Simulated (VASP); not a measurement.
Crystal: TiC.

```
Ti C
1.0
     0.00000    2.15930    2.15930
     2.15930    0.00000    2.15930
     2.15930    2.15930    0.00000
Ti C
1 1
Direct
  0.00000 0.00000 0.00000
  0.50000 0.50000 0.50000
```

Base run:

| Item | Value |
| --- | --- |
| Program | VASP 6.6.1 |
| Functional | BLYP |
| Potentials or basis | VASP PAW PBE potentials, release 64 (Ti_sv, C) |
| Cutoff | 600 eV |
| k mesh | 13 × 13 × 13 |
| Occupations | methfessel-paxton, width 0.1 eV |
| Spin | no spin polarisation |

Its results: band gap on the k mesh zero (bands 8 and 9 overlap by 1.07 eV); pressure 11.1 GPa.

Problem. The run is repeated on the same cell with these changes: functional from BLYP to LDA; potentials or basis from VASP PAW PBE potentials, release 64 (Ti_sv, C) to VASP PAW LDA potentials, release 64 (Ti_sv, C). What comes out?

Solution. Band gap on the k mesh zero (bands 8 and 9 overlap by 1.03 eV); pressure -10.0 GPa.

Caveats: the cell stands under pressure (at least some runs); the PAW data sets were made with another functional, which shifts forces and pressure a little (at least some runs); the cell stands under tension (at least some runs).

Wall times with 2 atoms in the input: LDA single point, 16 s on one MPI rank of Intel Xeon (Emerald Rapids); BLYP single point, 16 s on one MPI rank of Intel Xeon 8481C. Launch command: `mpirun -np 1 vasp_std > vasp.out`. The times give a sense of scale, and aren't a controlled comparison. The hosts were shared with other jobs.
